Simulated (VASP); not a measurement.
Here is a VASP 6.6.1 calculation.

Contents of INCAR:

```
PREC = Accurate
ENCUT = 520
EDIFF = 1E-6
ISMEAR = 0
SIGMA = 0.1
LREAL = F
LASPH = T
NELM = 80
ALGO = Normal
ISIF = 2
LWAVE = F
LCHARG = F
GGA = PE
NBANDS = 30
```

File KPOINTS:

```
regular mesh
0
Gamma
  6 6 4
```

File POSCAR:

```
GaCo
1.0
    4.5014368732     -1.3764156860      0.0000000000
    4.5014368732      1.3764156860      0.0000000000
   -1.2618309735      0.0000000000      3.9756151186
Ga Co
2 2
Direct
    0.1165283063      0.1165283063      0.3027743700
    0.8834716937      0.8834716937      0.6972256300
    0.6270189279      0.6270189279      0.8078154735
    0.3729810721      0.3729810721      0.1921845265
```

Potentials or basis: VASP PAW PBE potentials, release 64 (Ga_d, Co).

The run is started by

```sh
$ cat potpaw_PBE.64/Ga_d/POTCAR potpaw_PBE.64/Co/POTCAR > POTCAR
$ mpirun -np 1 vasp_std > vasp.out
```

(1) Estimate the band gap on the k mesh.

(2) Predict the pressure.

(3) Predict the largest force.

Answers

(1) zero (bands 22 and 23 overlap by 1.05 eV).

(2) 0.3 GPa.

(3) 0.040 eV/Å.

Caveat: the k points lie up to 0.40 Å⁻¹ apart, too coarse for converged energies and pressures of a metal; the run has no spin polarisation.

Cost: the PBE single point behind this (4 atoms in its input) took 32 s of wall time on one MPI rank of Intel Xeon 6975P-C (Granite Rapids). The host was shared with other jobs.
